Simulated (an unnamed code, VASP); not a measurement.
# One calculation of HfO2, two programs

```
CELL_PARAMETERS angstrom
4.87634 0.00000 0.00000
0.00000 4.87634 0.00000
0.00000 0.00000 3.23863
ATOMIC_POSITIONS crystal
Hf 0.00000 0.00000 0.00000
Hf 0.50000 0.50000 0.50000
O 0.19486 0.80514 0.50000
O 0.30514 0.30514 0.00000
O 0.69486 0.69486 0.00000
O 0.80514 0.19486 0.50000
```

Alike in both runs: task relaxation of cell and atoms; functional PBE; k mesh 6 × 6 × 8; occupations gaussian, width 0.02 eV; no spin polarisation.

|  | VASP | unnamed code |
| --- | --- | --- |
| version | VASP 6.6.1 | unnamed code |
| potentials or method | VASP PAW PBE potentials, release 64 (Hf_pv, O) | scalar-relativistic, plane waves, PAW |
| plane-wave cutoff (eV) | 600 | 420 |
| valence electrons in the cell | 44 | 76 |

The unnamed code gave:

| Property | Result |
| --- | --- |
| gap on the k mesh at the Fermi level, each at its own relaxed structure (eV) | 3.90 |
| relaxed volume (Å³/atom) | 12.85 |
| relaxed length of the cell vector where the two differ most in proportion (Å) | 4.880 |

**Question.** Estimate VASP's values.

**Answer.** gap on the k mesh at the Fermi level, each at its own relaxed structure (eV): 3.90; relaxed volume (Å³/atom): 12.67; relaxed length of the cell vector where the two differ most in proportion (Å): 4.857.

VASP's potentials hold 44 valence electrons a cell and the unnamed code's 76, so a difference there can come from the potentials and not from the codes.

Spin-orbit coupling is off throughout.

Run times:

|  | VASP | unnamed code |
| --- | --- | --- |
| wall time | not given | 53 s |
| run on | 1 core | 1 thread |
| processor | AMD EPYC 9R45 (Zen 5) | Arm Neoverse V1 |
| launch command | `mpirun -np 1 vasp_std > vasp.out` | `dft run input.yaml --threads 1 --pin off --max-ram 2560MiB --backend cpu --events-out ev --progress --plain --runs-dir out` |

Each run was timed once on a shared host, so it is rough. The unnamed code's time covers its whole relaxation, of 5 steps. The unnamed code was a development build.
